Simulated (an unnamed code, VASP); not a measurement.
## One calculation of SiC, two programs

```xyz
4
Lattice="3.1068 0.0000 0.0000 -1.5534 2.6595 0.0000 0.0000 0.0000 5.0427" Properties=species:S:1:pos:R:3 pbc="T T T"
Si    0.0000    1.7725   -0.0035
Si    1.5534    0.8870    2.5178
C     0.0000    1.7676    1.8946
C     1.5534    0.8918    4.4159
```

Change from the starting cell: strained cell.

Alike in both runs: functional PBEsol; k mesh 8 × 8 × 6; occupations gaussian, width 0.02 eV; no spin polarisation.

The unnamed code relaxed the structure, and its values are those at the end. VASP's run is a single point on that final structure, the one shown.

|  | VASP | unnamed code |
| --- | --- | --- |
| version | VASP 6.6.1 | unnamed code |
| potentials or method | VASP PAW PBE potentials, release 64 (Si, C) | scalar-relativistic, plane waves, PAW |
| plane-wave cutoff (eV) | 600 | 420 |
| valence electrons in the cell | 16 | 16 |

|  | VASP | unnamed code | unnamed code less VASP |
| --- | --- | --- | --- |
| gap on the k mesh at the Fermi level (eV) | 2.35 | 2.36 | +0.010 |
| least direct gap on the mesh (eV) | 3.74 | 3.75 | +0.010 |
| pressure (GPa) | -1.4 | -1.6 | -0.21 |

VASP's potentials were made for PBE, not for PBEsol, and the unnamed code warns of the same on its side. The unnamed code's warnings: stress scf threshold loose.

Cost of the runs:

- unnamed code: 2.1 s of wall time on 8 threads of an AMD EPYC 7R43 (Zen 3), started by `dft run input.yaml --threads 8 --pin off --max-ram 22528MiB --backend cpu --events-out ev --progress --plain --runs-dir out`.

Each run was timed once on a shared host, so it is rough. The unnamed code's time covers its whole relaxation, of 3 steps. The unnamed code was a development build. These times show the scale of the cost.
